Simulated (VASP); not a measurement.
# SiSn5 (P6/mmm) in VASP: single point with PBE

Aim: the single point of SiSn5 with PBE.

Everything below comes from runs of VASP 6.6.1. Logs are shortened: lines on timing, memory, paths and dates and some standing lists are left out, and cuts for length are marked.

**1. The cell of the first run**

The structure is hexagonal, space group P6/mmm (No. 191). The conventional cell has a = 6.128 Å, b = 6.128 Å, c = 5.516 Å, α = 90.00°, β = 90.00°, γ = 120.00°. Si (site symmetry 6/mmm) has 18 Sn at 3.54 to 4.12 Å within 4.6 Å. Within 4.2 Å of Sn (site symmetry mmm) lie 8 Sn at 3.06 to 3.28 Å and 4 Si at 4.12 Å. Sn (site symmetry -6m2) has 9 Sn at 3.28 to 3.54 Å and 3 Si at 3.54 Å within 4.3 Å.

The cell was generated, and may not be a known phase.

**2. Single point, PBE**

The input, INCAR:

```
  PREC = Accurate
  ENCUT = 500
  EDIFF = 1E-6
  ISMEAR = 0
  SIGMA = 0.2
  LREAL = F
  LASPH = T
  NELM = 120
  ALGO = Normal
  ISIF = 2
  LWAVE = F
  LCHARG = F
  GGA = PE
  NBANDS = 46
  GGA_COMPAT = F
```

The input, KPOINTS:

```
regular mesh
0
Gamma
  3 3 3
```

The input, POSCAR:

```
SiSn5
1.0
    6.1281959739     -0.0000000029      0.0000000000
   -3.0640979844      5.3071733942      0.0000000000
    0.0000000000      0.0000000000      5.5159376062
Si Sn
1 5
Direct
    0.0000000000      0.0000000000      0.0000000000
    0.5000000000      0.0000000000      0.5000000000
    0.5000000000      0.5000000000      0.5000000000
    0.0000000000      0.5000000000      0.5000000000
    0.3333333333      0.6666666667      0.0000000000
    0.6666666667      0.3333333333      0.0000000000
```

Potentials or basis: VASP PAW PBE potentials, release 64 (Si, Sn_d).

Run with:

```console
$ cat potpaw_PBE.64/Si/POTCAR potpaw_PBE.64/Sn_d/POTCAR > POTCAR
$ mpirun -np 1 vasp_std > vasp.out
```

OUTCAR:

```text
PREC = Accurate
   ENCUT = 500
   EDIFF = 1E-6
   ISMEAR = 0
   LREAL = F
   LASPH = T
   NELM = 120
   ISIF = 2
   GGA = PE

 ion  position               nearest neighbor table
   1  0.000  0.000  0.000-
   2  0.500  0.000  0.500-   3 3.06   3 3.06   4 3.06   4 3.06   5 3.28   6 3.28   5 3.28   6 3.28

   3  0.500  0.500  0.500-   2 3.06   2 3.06   4 3.06   4 3.06   5 3.28   6 3.28   5 3.28   6 3.28

   4  0.000  0.500  0.500-   3 3.06   3 3.06   2 3.06   2 3.06   5 3.28   6 3.28   5 3.28   6 3.28

   5  0.333  0.667  0.000-   2 3.28   2 3.28   4 3.28   4 3.28   3 3.28   3 3.28   6 3.54   6 3.54
                             6 3.54
   6  0.667  0.333  0.000-   2 3.28   2 3.28   4 3.28   4 3.28   3 3.28   3 3.28   5 3.54   5 3.54
                             5 3.54

  LATTYP: Found a hexagonal cell.
 ALAT       =     6.1281959739
 C/A-ratio  =     0.9000915816

  Lattice vectors:

 A1 = (   6.1281959739,  -0.0000000029,   0.0000000000)
 A2 = (  -3.0640979844,   5.3071733942,   0.0000000000)
 A3 = (   0.0000000000,   0.0000000000,   5.5159376062)

Analysis of symmetry for initial positions (statically):
=====================================================================
 Subroutine PRICEL returns:
 Original cell was already a primitive cell.

 Routine SETGRP: Setting up the symmetry group for a
 hexagonal supercell.

 Subroutine GETGRP returns: Found 24 space group operations
 (whereof 24 operations were pure point group operations)
 out of a pool of 24 trial point group operations.

The static configuration has the point symmetry D_6h.

Analysis of symmetry for dynamics (positions and initial velocities):
=====================================================================
 Subroutine PRICEL returns:
 Original cell was already a primitive cell.

 Routine SETGRP: Setting up the symmetry group for a
 hexagonal supercell.

 Subroutine GETGRP returns: Found 24 space group operations
 (whereof 24 operations were pure point group operations)
 out of a pool of 24 trial point group operations.

The dynamic configuration has the point symmetry D_6h.

 Subroutine INISYM returns: Found 24 space group operations
 (whereof 24 operations are pure point group operations),
 and found     1 'primitive' translations

----------------------------------------------------------------------------------------

                                     Primitive cell

  volume of cell :     179.3970

  direct lattice vectors                    reciprocal lattice vectors
     6.128195974 -0.000000003  0.000000000     0.163180160  0.094212109  0.000000000
    -3.064097984  5.307173394  0.000000000     0.000000000  0.188424219  0.000000000
     0.000000000  0.000000000  5.515937606     0.000000000  0.000000000  0.181292841

  length of vectors
     6.128195974  6.128195974  5.515937606     0.188424219  0.188424219  0.181292841

  position of ions in fractional coordinates (direct lattice)
     0.000000000  0.000000000  0.000000000
     0.500000000  1.000000000  0.500000000
     0.500000000  0.500000000  0.500000000
     1.000000000  0.500000000  0.500000000
     0.333333333  0.666666667  0.000000000
     0.666666667  0.333333333  0.000000000

  ion indices of the primitive-cell ions
   primitive index   ion index
                 1           1
                 2           2
                 3           3
                 4           4
                 5           5
                 6           6

----------------------------------------------------------------------------------------

 KPOINTS: regular mesh

Automatic generation of k-mesh.
 Grid dimensions read from file:
 generate k-points for:    3    3    3

 Generating k-lattice:

  Cartesian coordinates                     Fractional coordinates (reciprocal lattice)
     0.054393387  0.031404036  0.000000000     0.333333333 -0.000000000  0.000000000
     0.000000000  0.062808073  0.000000000    -0.000000000  0.333333333  0.000000000
     0.000000000  0.000000000  0.060430947     0.000000000  0.000000000  0.333333333

  Length of vectors
     0.062808073  0.062808073  0.060430947

  Shift w.r.t. Gamma in fractional coordinates (k-lattice)
     0.000000000  0.000000000  0.000000000

 Subroutine IBZKPT returns following result:
 ===========================================

 Found      6 irreducible k-points:

 Following reciprocal coordinates:
            Coordinates               Weight
  0.000000  0.000000  0.000000      1.000000
  0.333333  0.000000  0.000000      6.000000
  0.333333  0.333333  0.000000      2.000000
  0.000000  0.000000  0.333333      2.000000
  0.333333  0.000000  0.333333     12.000000
  0.333333  0.333333  0.333333      4.000000
   k-points           NKPTS =      6   k-points in BZ     NKDIM =      6   number of bands    NBANDS=     46
   number of dos      NEDOS =    301   number of ions     NIONS =      6
   total plane-waves  NPLWV =  92160
   dimension x,y,z NGX =    48 NGY =   48 NGZ =   40
   dimension x,y,z NGXF=    96 NGYF=   96 NGZF=   80
   ions per type =               1   5
   NGX,Y,Z   is equivalent  to a cutoff of  13.02, 13.02, 12.06 a.u.
   NGXF,Y,Z  is equivalent  to a cutoff of  26.04, 26.04, 24.11 a.u.
 SYSTEM =  unknown system
   PREC   = accura    normal or accurate (medium, high low for compatibility)
   ISTART =      0    job   : 0-new  1-cont  2-samecut
   ICHARG =      2    charge: 1-file 2-atom 10-const
   ISPIN  =      1    spin polarized calculation?
   LNONCOLLINEAR =      F non collinear calculations
   LSORBIT =      F    spin-orbit coupling
   LASPH  =      T    aspherical Exc in radial PAW
   ENCUT  =  500.0 eV  36.75 Ry    6.06 a.u.  11.17 11.17 10.06*2*pi/ulx,y,z
   NELM   =    120;   NELMIN=  2; NELMDL= -5     # of ELM steps
   EDIFF  = 0.1E-05   stopping-criterion for ELM
   LREAL  =      F    real-space projection
   EDIFFG = 0.1E-04   stopping-criterion for IOM
   NSW    =      0    number of steps for IOM
   IBRION =     -1    ionic relax: 0-MD 1-quasi-New 2-CG
   NFREE  =      0    steps in history (QN), initial steepest desc. (CG)
   ISIF   =      2    stress and relaxation
   ISYM   =      2    0-nonsym 1-usesym 2-fastsym
   POTIM  = 0.5000    time-step for ionic-motion
   TEBEG  =    0.0;   TEEND  =   0.0 temperature during run
   PSTRESS=    0.0 pullay stress
   NELECT =      74.0000    total number of electrons
   NUPDOWN=      -1.0000    fix difference up-down
   EMIN   =  10.00;   EMAX   =-10.00  energy-range for DOS
   EFERMI =   0.00;   METHOD = LEGACY
   ISMEAR =     0;   SIGMA  =   0.20  broadening in eV -4-tet -1-fermi 0-gaus
   EFERMI_NEDOS =   21; number of points for ismear=-14 and -15
   IALGO  =     38    algorithm
   IMIX   =      4    mixing-type and parameters
     AMIX     =   0.40;   BMIX     =  1.00
     AMIX_MAG =   1.60;   BMIX_MAG =  1.00
  volume/ion in A,a.u.               =      29.90       201.77
  Fermi-wavevector in a.u.,A,eV,Ry     =   1.218654  2.302922 20.206242  1.485117
  Thomas-Fermi vector in A             =   2.353933
   LORBIT       =      0    0 simple, 1 ext, 2 COOP (PROOUT), +10 PAW based schemes
   GGA     = PE    functional components
   LHFCALC =     F    Hartree Fock is set to
   AEXX    =    0.0000 exact exchange contribution
   IVDW    =     0    specifies the selected vdW correction
   LEPSILON=     F    determine dielectric tensor
   LRPA    =     F    only Hartree local field effects (RPA)
 non-spin polarized calculation
 Gauss-broadening in eV      SIGMA  =   0.20
  energy-cutoff  :      500.00
  volume of cell :      179.40
 maximum number of plane-waves:      4616
 NGX is ok and might be reduce to    48

 number of electron      73.9999966 magnetization

 Free energy of the ion-electron system (eV)
  ---------------------------------------------------
  ext. energy  EPLUGINS =         0.00000000
  ---------------------------------------------------
  free energy    TOTEN  =       -21.56768569 eV

  energy without entropy =      -21.52422931  energy(sigma->0) =      -21.54595750

 E-fermi :   6.0693     XC(G=0):  -9.5721

 val. band max:        5.9912262854   @ k =   0.3333   0.3333   0.3333
 cond. band min:       6.2078444666   @ k =   0.0000   0.0000   0.0000
 fundamental gap:      0.2166181812
 Fermi energy:         6.0693382498

 k-point     1 :       0.0000    0.0000    0.0000
  band No.  band energies     occupation
      1     -15.3774      2.00000
      2     -15.3024      2.00000
      3     -15.3024      2.00000
      4     -15.2843      2.00000
      5     -15.2843      2.00000
      6     -15.2711      2.00000
[... 38 lines left out ...]
     45      10.8705      0.00000
     46      10.8932      0.00000

 k-point     2 :       0.3333    0.0000    0.0000
  band No.  band energies     occupation
      1     -15.3312      2.00000
      2     -15.2832      2.00000
      3     -15.2790      2.00000
      4     -15.2751      2.00000
      5     -15.2686      2.00000
      6     -15.2588      2.00000
[... 38 lines left out ...]
     45       9.5439      0.00000
     46      10.8428      0.00000

 k-point     3 :       0.3333    0.3333    0.0000
  band No.  band energies     occupation
      1     -15.2771      2.00000
      2     -15.2771      2.00000
      3     -15.2696      2.00000
      4     -15.2696      2.00000
      5     -15.2657      2.00000
      6     -15.2599      2.00000
[... 38 lines left out ...]
     45       9.9921      0.00000
     46       9.9921      0.00000

 k-point     4 :       0.0000    0.0000    0.3333
  band No.  band energies     occupation
      1     -15.3665      2.00000
      2     -15.3500      2.00000
      3     -15.2973      2.00000
      4     -15.2973      2.00000
      5     -15.2695      2.00000
      6     -15.2695      2.00000
[... 38 lines left out ...]
     45      10.8524      0.00000
     46      10.8524      0.00000

 k-point     5 :       0.3333    0.0000    0.3333
  band No.  band energies     occupation
      1     -15.3305      2.00000
      2     -15.3219      2.00000
      3     -15.2824      2.00000
      4     -15.2815      2.00000
      5     -15.2775      2.00000
      6     -15.2550      2.00000
[... 38 lines left out ...]
     45       9.9513      0.00000
     46      10.6416      0.00000

 k-point     6 :       0.3333    0.3333    0.3333
  band No.  band energies     occupation
      1     -15.3064      2.00000
      2     -15.3064      2.00000
      3     -15.2838      2.00000
      4     -15.2681      2.00000
      5     -15.2681      2.00000
      6     -15.2531      2.00000
[... 38 lines left out ...]
     45       9.6905      0.00000
     46      10.0940      0.00000

------------------------ aborting loop because EDIFF is reached ----------------------------------------

  FORCE on cell =-STRESS in cart. coord.  units (eV):
  Direction    XX          YY          ZZ          XY          YZ          ZX
  --------------------------------------------------------------------------------------
  -------------------------------------------------------------------------------------
  Total       -0.4342989     -0.4342989     -0.0834860     -0.0000000      0.0000000      0.0000000
  in kB       -3.8786810     -3.8786810     -0.7456055     -0.0000000      0.0000000      0.0000000
  external PRESSURE =      -2.8343225 kB  Pullay stress =       0.0000000 kB

 VOLUME and BASIS-vectors are now :
 -----------------------------------------------------------------------------
  energy-cutoff  :      500.00
  volume of cell :      179.40
      direct lattice vectors                 reciprocal lattice vectors
     6.128195974 -0.000000003  0.000000000     0.163180160  0.094212109  0.000000000
    -3.064097984  5.307173394  0.000000000     0.000000000  0.188424219  0.000000000
     0.000000000  0.000000000  5.515937606     0.000000000  0.000000000  0.181292841

 POSITION                                       TOTAL-FORCE (eV/Angst)
 -----------------------------------------------------------------------------------
      0.00000      0.00000      0.00000         0.000000     -0.000000      0.000000
      3.06410     -0.00000      2.75797         0.000000     -0.000000      0.000000
      1.53205      2.65359      2.75797         0.000000     -0.000000      0.000000
     -1.53205      2.65359      2.75797         0.000000     -0.000000      0.000000
      0.00000      3.53812      0.00000        -0.000000     -0.000000      0.000000
      3.06410      1.76906      0.00000        -0.000000      0.000000      0.000000
 -----------------------------------------------------------------------------------
    total drift:                               -0.000000      0.000000     -0.000000

  FREE ENERGIE OF THE ION-ELECTRON SYSTEM (eV)
  ---------------------------------------------------
  free  energy   TOTEN  =       -21.5676856893 eV

  energy  without entropy=      -21.5242293131  energy(sigma->0) =      -21.54595750
```

It took 65 s on 1 thread of Intel Xeon 8481C, shared host; peak memory 0.29 GiB.

Results:

```yaml
Free_energy: -21.5677 eV
Pressure: -0.3 GPa
Band_gap_on_the_k_mesh: zero (bands 37 and 38 overlap by 0.81 eV)
```

Caveat: the k points lie up to 0.39 Å⁻¹ apart, too coarse for converged energies and pressures of a metal; spin-orbit coupling is left out, which moves the levels of the heavy elements.

The gap in the log of VASP goes by the Fermi energy; the results here count the filled bands.